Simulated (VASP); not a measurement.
# ScB2N3 (P-3m1) in VASP: single point with PBE

Aim: the single point of ScB2N3 with PBE.

Everything below comes from runs of VASP 6.6.1. Logs are shortened: lines on timing, memory, paths and dates and some standing lists are left out, and cuts for length are marked.

### 1 The cell of the first run

The structure is trigonal, space group P-3m1 (No. 164). The conventional cell has a = 2.734 Å, b = 2.734 Å, c = 6.819 Å, α = 90.00°, β = 90.00°, γ = 120.00°. Within 2.8 Å of Sc (site symmetry -3m) lie 6 N at 2.15 Å and 6 Sc at 2.73 Å and 6 B at 2.80 Å. B (site symmetry 3m) has 6 N at 1.79 to 1.92 Å within 2.4 Å. Within 2.4 Å of N (site symmetry 3m) lie 3 B at 1.79 Å and 3 Sc at 2.15 Å. N (site symmetry -3m) has 6 B at 1.92 Å and 6 N at 2.50 Å within 2.6 Å.

The cell was generated, and may not be a known phase.

### 2 Single point, PBE

Contents of INCAR:

```
SYSTEM = ScB2N3
ALGO = Normal
EDIFF = 1E-6
ENCUT = 600
GGA = PE
GGA_COMPAT = .FALSE.
ISIF = 2
ISMEAR = 0
LASPH = .TRUE.
LCHARG = .FALSE.
LREAL = .FALSE.
LWAVE = .FALSE.
NBANDS = 25
NELM = 120
PREC = Accurate
SIGMA = 0.1
```

Contents of KPOINTS:

```
k-points
0
G
  6 6 4
  0 0 0
```

Contents of POSCAR:

```
ScB2N3
1.0
    2.7342250165      0.0000000000      0.0000000000
   -1.3671125083      2.3679083240      0.0000000000
    0.0000000000      0.0000000000      6.8188658532
Sc B N
1 2 3
Direct
    0.0000000000      0.0000000000      0.0000000000
    0.3333333333      0.6666666667      0.6610682640
    0.6666666667      0.3333333333      0.3389317360
    0.3333333333      0.6666666667      0.2147714497
    0.0000000000      0.0000000000      0.5000000000
    0.6666666667      0.3333333333      0.7852285503
```

Potentials or basis: VASP PAW PBE potentials, release 64 (Sc_sv, B, N).

On the command line:

```console
$ cat potpaw_PBE.64/Sc_sv/POTCAR potpaw_PBE.64/B/POTCAR potpaw_PBE.64/N/POTCAR > POTCAR
$ mpirun -np 1 vasp_std > vasp.out
```

OUTCAR:

```text
SYSTEM = ScB2N3
   EDIFF = 1E-6
   ENCUT = 600
   GGA = PE
   ISIF = 2
   ISMEAR = 0
   LASPH = .TRUE.
   LREAL = .FALSE.
   NELM = 120
   PREC = Accurate

 ion  position               nearest neighbor table
   1  0.000  0.000  0.000-   4 2.15   6 2.15   6 2.15   4 2.15   6 2.15   4 2.15   2 2.80   3 2.80
                             2 2.80   3 2.80   3 2.80   2 2.80
   2  0.333  0.667  0.661-   6 1.79   6 1.79   6 1.79   5 1.92   5 1.92   5 1.92   1 2.80   1 2.80
                             1 2.80
   3  0.667  0.333  0.339-   4 1.79   4 1.79   4 1.79   5 1.92   5 1.92   5 1.92   1 2.80   1 2.80
                             1 2.80
   4  0.333  0.667  0.215-   3 1.79   3 1.79   3 1.79   1 2.15   1 2.15   1 2.15
   5  0.000  0.000  0.500-   2 1.92   3 1.92   3 1.92   2 1.92   3 1.92   2 1.92
   6  0.667  0.333  0.785-   2 1.79   2 1.79   2 1.79   1 2.15   1 2.15   1 2.15

  LATTYP: Found a hexagonal cell.
 ALAT       =     2.7342250165
 C/A-ratio  =     2.4938934477

  Lattice vectors:

 A1 = (   2.7342250165,   0.0000000000,   0.0000000000)
 A2 = (  -1.3671125083,   2.3679083240,   0.0000000000)
 A3 = (   0.0000000000,   0.0000000000,   6.8188658532)

Analysis of symmetry for initial positions (statically):
=====================================================================
 Subroutine PRICEL returns:
 Original cell was already a primitive cell.

 Routine SETGRP: Setting up the symmetry group for a
 hexagonal supercell.

 Subroutine GETGRP returns: Found 12 space group operations
 (whereof 12 operations were pure point group operations)
 out of a pool of 24 trial point group operations.

The static configuration has the point symmetry D_3d.

Analysis of symmetry for dynamics (positions and initial velocities):
=====================================================================
 Subroutine PRICEL returns:
 Original cell was already a primitive cell.

 Routine SETGRP: Setting up the symmetry group for a
 hexagonal supercell.

 Subroutine GETGRP returns: Found 12 space group operations
 (whereof 12 operations were pure point group operations)
 out of a pool of 24 trial point group operations.

The dynamic configuration has the point symmetry D_3d.

 Subroutine INISYM returns: Found 12 space group operations
 (whereof 12 operations are pure point group operations),
 and found     1 'primitive' translations

----------------------------------------------------------------------------------------

                                     Primitive cell

  volume of cell :      44.1480

  direct lattice vectors                    reciprocal lattice vectors
     2.734225016  0.000000000  0.000000000     0.365734347  0.211156823  0.000000000
    -1.367112508  2.367908324  0.000000000     0.000000000  0.422313647  0.000000000
     0.000000000  0.000000000  6.818865853     0.000000000  0.000000000  0.146651954

  length of vectors
     2.734225016  2.734225017  6.818865853     0.422313647  0.422313647  0.146651954

  position of ions in fractional coordinates (direct lattice)
     0.000000000  0.000000000  0.000000000
     0.333333333  0.666666667  0.661068264
     0.666666667  0.333333333  0.338931736
     0.333333333  0.666666667  0.214771450
     0.000000000  0.000000000  0.500000000
     0.666666667  0.333333333  0.785228550

  ion indices of the primitive-cell ions
   primitive index   ion index
                 1           1
                 2           2
                 3           3
                 4           4
                 5           5
                 6           6

----------------------------------------------------------------------------------------

 KPOINTS: k-points

Automatic generation of k-mesh.
 Grid dimensions read from file:
 generate k-points for:    6    6    4

 Generating k-lattice:

  Cartesian coordinates                     Fractional coordinates (reciprocal lattice)
     0.060955724  0.035192804  0.000000000     0.166666667 -0.000000000  0.000000000
     0.000000000  0.070385608  0.000000000     0.000000000  0.166666667  0.000000000
     0.000000000  0.000000000  0.036662988     0.000000000  0.000000000  0.250000000

  Length of vectors
     0.070385608  0.070385608  0.036662988

  Shift w.r.t. Gamma in fractional coordinates (k-lattice)
     0.000000000  0.000000000  0.000000000

 Subroutine IBZKPT returns following result:
 ===========================================

 Found     24 irreducible k-points:

 Following reciprocal coordinates:
            Coordinates               Weight
  0.000000  0.000000  0.000000      1.000000
  0.166667  0.000000  0.000000      6.000000
  0.333333  0.000000  0.000000      6.000000
  0.500000 -0.000000  0.000000      3.000000
  0.166667  0.166667  0.000000      6.000000
  0.333333  0.166667  0.000000     12.000000
[... 16 lines left out ...]
  0.333333  0.166667  0.500000     12.000000
  0.333333  0.333333  0.500000      2.000000
   k-points           NKPTS =     24   k-points in BZ     NKDIM =     24   number of bands    NBANDS=     25
   number of dos      NEDOS =    301   number of ions     NIONS =      6
   total plane-waves  NPLWV =  31104
   dimension x,y,z NGX =    24 NGY =   24 NGZ =   54
   dimension x,y,z NGXF=    48 NGYF=   48 NGZF=  108
   ions per type =               1   2   3
   NGX,Y,Z   is equivalent  to a cutoff of  14.59, 14.59, 13.17 a.u.
   NGXF,Y,Z  is equivalent  to a cutoff of  29.18, 29.18, 26.33 a.u.
 SYSTEM =  ScB2N3
   PREC   = accura    normal or accurate (medium, high low for compatibility)
   ISTART =      0    job   : 0-new  1-cont  2-samecut
   ICHARG =      2    charge: 1-file 2-atom 10-const
   ISPIN  =      1    spin polarized calculation?
   LNONCOLLINEAR =      F non collinear calculations
   LSORBIT =      F    spin-orbit coupling
   LASPH  =      T    aspherical Exc in radial PAW
   ENCUT  =  600.0 eV  44.10 Ry    6.64 a.u.   5.46  5.46 13.62*2*pi/ulx,y,z
   NELM   =    120;   NELMIN=  2; NELMDL= -5     # of ELM steps
   EDIFF  = 0.1E-05   stopping-criterion for ELM
   LREAL  =      F    real-space projection
   EDIFFG = 0.1E-04   stopping-criterion for IOM
   NSW    =      0    number of steps for IOM
   IBRION =     -1    ionic relax: 0-MD 1-quasi-New 2-CG
   NFREE  =      0    steps in history (QN), initial steepest desc. (CG)
   ISIF   =      2    stress and relaxation
   ISYM   =      2    0-nonsym 1-usesym 2-fastsym
   POTIM  = 0.5000    time-step for ionic-motion
   TEBEG  =    0.0;   TEEND  =   0.0 temperature during run
   PSTRESS=    0.0 pullay stress
   NELECT =      32.0000    total number of electrons
   NUPDOWN=      -1.0000    fix difference up-down
   EMIN   =  10.00;   EMAX   =-10.00  energy-range for DOS
   EFERMI =   0.00;   METHOD = LEGACY
   ISMEAR =     0;   SIGMA  =   0.10  broadening in eV -4-tet -1-fermi 0-gaus
   EFERMI_NEDOS =   21; number of points for ismear=-14 and -15
   IALGO  =     38    algorithm
   IMIX   =      4    mixing-type and parameters
     AMIX     =   0.40;   BMIX     =  1.00
     AMIX_MAG =   1.60;   BMIX_MAG =  1.00
  volume/ion in A,a.u.               =       7.36        49.65
  Fermi-wavevector in a.u.,A,eV,Ry     =   1.470577  2.778987 29.423909  2.162596
  Thomas-Fermi vector in A             =   2.585817
   LORBIT       =      0    0 simple, 1 ext, 2 COOP (PROOUT), +10 PAW based schemes
   GGA     = PE    functional components
   LHFCALC =     F    Hartree Fock is set to
   AEXX    =    0.0000 exact exchange contribution
   IVDW    =     0    specifies the selected vdW correction
   LEPSILON=     F    determine dielectric tensor
   LRPA    =     F    only Hartree local field effects (RPA)
 non-spin polarized calculation
 Gauss-broadening in eV      SIGMA  =   0.10
  energy-cutoff  :      600.00
  volume of cell :       44.15
 maximum number of plane-waves:      1527
 NGX is ok and might be reduce to    24

 number of electron      32.0000005 magnetization

 Free energy of the ion-electron system (eV)
  ---------------------------------------------------
  ext. energy  EPLUGINS =         0.00000000
  ---------------------------------------------------
  free energy    TOTEN  =       -43.57867445 eV

  energy without entropy =      -43.57200650  energy(sigma->0) =      -43.57534047

 E-fermi :   7.9968     XC(G=0): -12.9328

 val. band max:        7.8741655870   @ k =   0.0000   0.0000   0.0000
 cond. band min:       8.0386263703   @ k =   0.1667   0.0000   0.2500
 fundamental gap:      0.1644607833
 Fermi energy:         7.9967936421

 k-point     1 :       0.0000    0.0000    0.0000
  band No.  band energies     occupation
      1     -41.0365      2.00000
      2     -19.9768      2.00000
      3     -18.9519      2.00000
      4     -18.9519      2.00000
      5     -10.8455      2.00000
      6      -8.7448      2.00000
[... 17 lines left out ...]
     24      14.3895      0.00000
     25      15.5333      0.00000

 k-point     2 :       0.1667    0.0000    0.0000
  band No.  band energies     occupation
      1     -40.9540      2.00000
      2     -19.8500      2.00000
      3     -19.4119      2.00000
      4     -19.0431      2.00000
      5     -10.2763      2.00000
      6      -8.4295      2.00000
[... 17 lines left out ...]
     24      15.0396      0.00000
     25      15.5305      0.00000

 k-point     3 :       0.3333    0.0000    0.0000
  band No.  band energies     occupation
      1     -40.7848      2.00000
      2     -20.2575      2.00000
      3     -19.5844      2.00000
      4     -19.2204      2.00000
      5      -8.7434      2.00000
      6      -7.5991      2.00000
[... 17 lines left out ...]
     24      16.1749      0.00000
     25      16.5616      0.00000

 k-point     4 :       0.5000   -0.0000    0.0000
  band No.  band energies     occupation
      1     -40.6981      2.00000
      2     -20.6498      2.00000
      3     -19.4477      2.00000
      4     -19.3068      2.00000
      5      -7.4848      2.00000
      6      -6.6420      2.00000
[... 17 lines left out ...]
     24      16.1446      0.00000
     25      16.8189      0.00000

 k-point     5 :       0.1667    0.1667    0.0000
  band No.  band energies     occupation
      1     -40.8277      2.00000
      2     -19.9691      2.00000
      3     -19.6555      2.00000
      4     -19.2699      2.00000
      5      -9.2144      2.00000
      6      -7.8477      2.00000
[... 17 lines left out ...]
     24      16.6817      0.00000
     25      16.7125      0.00000

 k-point     6 :       0.3333    0.1667    0.0000
  band No.  band energies     occupation
      1     -40.6984      2.00000
      2     -20.4387      2.00000
      3     -19.5579      2.00000
      4     -19.4485      2.00000
      5      -7.5060      2.00000
      6      -6.9330      2.00000
[... 17 lines left out ...]
     24      16.5972      0.00000
     25      16.7473      0.00000
[... 393 lines left out ...]
 k-point    21 :       0.5000   -0.0000    0.5000
  band No.  band energies     occupation
      1     -40.6981      2.00000
      2     -20.6497      2.00000
      3     -19.4479      2.00000
      4     -19.3068      2.00000
      5      -7.3324      2.00000
      6      -6.9781      2.00000
[... 17 lines left out ...]
     24      15.8930      0.00000
     25      16.2280      0.00000

 k-point    22 :       0.1667    0.1667    0.5000
  band No.  band energies     occupation
      1     -40.8277      2.00000
      2     -19.9690      2.00000
      3     -19.6562      2.00000
      4     -19.2699      2.00000
      5      -9.0618      2.00000
      6      -8.0924      2.00000
[... 17 lines left out ...]
     24      15.7809      0.00000
     25      16.5172      0.00000

 k-point    23 :       0.3333    0.1667    0.5000
  band No.  band energies     occupation
      1     -40.6984      2.00000
      2     -20.4387      2.00000
      3     -19.5579      2.00000
      4     -19.4488      2.00000
      5      -7.5538      2.00000
      6      -6.8183      2.00000
[... 17 lines left out ...]
     24      16.2237      0.00000
     25      16.9771      0.00000

 k-point    24 :       0.3333    0.3333    0.5000
  band No.  band energies     occupation
      1     -40.6550      2.00000
      2     -20.1352      2.00000
      3     -20.1352      2.00000
      4     -19.3851      2.00000
      5      -6.4788      2.00000
      6      -6.4788      2.00000
[... 17 lines left out ...]
     24      17.6240      0.00000
     25      17.9094      0.00000

------------------------ aborting loop because EDIFF is reached ----------------------------------------

  FORCE on cell =-STRESS in cart. coord.  units (eV):
  Direction    XX          YY          ZZ          XY          YZ          ZX
  --------------------------------------------------------------------------------------
  -------------------------------------------------------------------------------------
  Total        0.0508871      0.0508871      0.3281199     -0.0000000      0.0000000      0.0000000
  in kB        1.8467470      1.8467470     11.9078096     -0.0000000      0.0000000      0.0000000
  external PRESSURE =       5.2004345 kB  Pullay stress =       0.0000000 kB

 VOLUME and BASIS-vectors are now :
 -----------------------------------------------------------------------------
  energy-cutoff  :      600.00
  volume of cell :       44.15
      direct lattice vectors                 reciprocal lattice vectors
     2.734225016  0.000000000  0.000000000     0.365734347  0.211156823  0.000000000
    -1.367112508  2.367908324  0.000000000     0.000000000  0.422313647  0.000000000
     0.000000000  0.000000000  6.818865853     0.000000000  0.000000000  0.146651954

 POSITION                                       TOTAL-FORCE (eV/Angst)
 -----------------------------------------------------------------------------------
      0.00000      0.00000      0.00000         0.000000      0.000000     -0.000000
     -0.00000      1.57861      4.50774        -0.000000      0.000000      0.042302
      1.36711      0.78930      2.31113         0.000000     -0.000000     -0.042302
     -0.00000      1.57861      1.46450        -0.000000      0.000000      0.119426
      0.00000      0.00000      3.40943         0.000000      0.000000     -0.000000
      1.36711      0.78930      5.35437         0.000000     -0.000000     -0.119426
 -----------------------------------------------------------------------------------
    total drift:                                0.000000      0.000000     -0.000000

  FREE ENERGIE OF THE ION-ELECTRON SYSTEM (eV)
  ---------------------------------------------------
  free  energy   TOTEN  =       -43.5786744524 eV

  energy  without entropy=      -43.5720064963  energy(sigma->0) =      -43.57534047
```

Run time: 44 s. Hardware: 1 thread of Intel Xeon (Emerald Rapids), shared host; peak memory 0.19 GiB.

What came out:

| Item | Value |
| --- | --- |
| Free energy | -43.5787 eV |
| Pressure | 0.5 GPa |
| Largest force | 0.119 eV/Å |
| Band gap on the k mesh | zero (bands 16 and 17 overlap by 0.48 eV) |

Forces on the atoms (eV/Å):
```
Sc   0.000  0.000  0.000
B    0.000  0.000  0.042
B    0.000  0.000 -0.042
N    0.000  0.000  0.119
N    0.000  0.000  0.000
N    0.000  0.000 -0.119
```

Stress tensor (GPa, compression positive):
```
0.18 0.00 0.00
0.00 0.18 0.00
0.00 0.00 1.19
```

Levels at points of the mesh, in eV from the Fermi level:
```tsv
k point	band 13	band 14	band 15	band 16	band 17	band 18	band 19	band 20
(0.00, 0.00, 0.00)	-1.36	-0.12	-0.12	0.24	1.11	2.72	2.72	3.78
(0.50, 0.00, 0.00)	-4.06	-3.07	-0.65	-0.57	-0.20	2.10	4.49	5.26
(0.00, 0.00, 0.50)	-1.45	-1.45	-0.16	-0.16	1.96	2.75	2.75	4.40
(0.50, 0.00, 0.50)	-3.56	-3.27	-1.19	-0.87	0.08	2.51	4.33	5.41
```

Caveat: the k points lie up to 0.44 Å⁻¹ apart; semilocal functionals underestimate gaps, and a narrow one can read as zero.

The gap in the log of VASP goes by the Fermi energy; the results here count the filled bands.